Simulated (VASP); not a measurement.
Write the native input for VASP 6.6.1 that does the following.

```yaml
Task: G0W0 quasiparticle levels
Functional: LDA
Potentials_or_basis: VASP PAW LDA potentials, release 64 (B_GW, As_GW, Ga_d_GW)
Cutoff: 500 eV
k_mesh: 4 × 4 × 2
Occupations: gaussian, width 0.01 eV
Spin: no spin polarisation
Dipole_correction: no
GW_scheme: G0W0
GW_iterations: 1
Cutoff_of_the_response_function: 60
Frequency_points: 48
Empty_bands: 41
Further_INCAR_settings: ALGO = EVGW0; EDIFF = 1e-08; NBANDS = 54
```

The system is GaBAs2.

```xyz
4
Lattice="3.6616 0.0000 0.0000 0.0000 3.6616 0.0000 0.0000 0.0000 5.3548" Properties=species:S:1:pos:R:3 pbc="T T T"
B     0.0000    0.0000    0.0000
As    0.0000    1.8308    1.1458
As    1.8308    0.0000    4.2090
Ga    1.8308    1.8308    2.6774
```

One way to write it, as run:

POSCAR

```
GaBAs2
1.0
    3.6615741110      0.0000000000      0.0000000000
    0.0000000000      3.6615741110      0.0000000000
    0.0000000000      0.0000000000      5.3547502671
B As Ga
1 2 1
Direct
    0.0000000000      0.0000000000      0.0000000000
    0.0000000000      0.5000000000      0.2139711069
    0.5000000000      0.0000000000      0.7860288931
    0.5000000000      0.5000000000      0.5000000000
```

INCAR.step1

```
ALGO = Normal
EDIFF = 1E-8
ENCUT = 500
GGA = CA
ISMEAR = 0
LASPH = True
LCHARG = False
LREAL = False
LWAVE = True
NELM = 100
PREC = Accurate
SIGMA = 0.01
```

INCAR.step2

```
ALGO = Exact
EDIFF = 1E-8
ENCUT = 500
GGA = CA
ISMEAR = 0
ISTART = 1
LASPH = True
LCHARG = False
LOPTICS = True
LREAL = False
LWAVE = True
NBANDS = 54
NELM = 1
PREC = Accurate
SIGMA = 0.01
```

INCAR.step3

```
ALGO = EVGW0
EDIFF = 1E-8
ENCUT = 500
ENCUTGW = 60
GGA = CA
ISMEAR = 0
ISTART = 1
LASPH = True
LCHARG = False
LREAL = False
LWAVE = False
NBANDS = 54
NBANDSGW = 21
NELMGW = 1
NOMEGA = 48
PREC = Accurate
PRECFOCK = Fast
SIGMA = 0.01
```

KPOINTS

```
k-points
0
Gamma
  4 4 2
```

Potentials or basis: VASP PAW LDA potentials, release 64 (B_GW, As_GW, Ga_d_GW).

Command:

```console
$ cat potpaw_LDA.64/B_GW/POTCAR potpaw_LDA.64/As_GW/POTCAR potpaw_LDA.64/Ga_d_GW/POTCAR > POTCAR
$ cp INCAR.step1 INCAR
$ mpirun -np 1 vasp_std > vasp.out
$ cp INCAR.step2 INCAR
$ mpirun -np 1 vasp_std > vasp.out
$ cp INCAR.step3 INCAR
$ mpirun -np 1 vasp_std > vasp.out
```

It gave:

```
Quasiparticle gap                                   : 0.86 eV
Least direct quasiparticle gap                      : 0.98 eV
Band gap of the starting levels on the mesh         : 0.40 eV
Least direct gap of the starting levels on the mesh : 0.61 eV
```

Caveat: the k points lie up to 0.59 Å⁻¹ apart; bands, screening cutoff and mesh are small and nothing is extrapolated, so the quasiparticle values aren't converged.

Wall time 2.5 min on 1 thread of Intel(R) Xeon(R) 6975P-C (Granite Rapids) (shared host), peak memory 1.2 GiB.
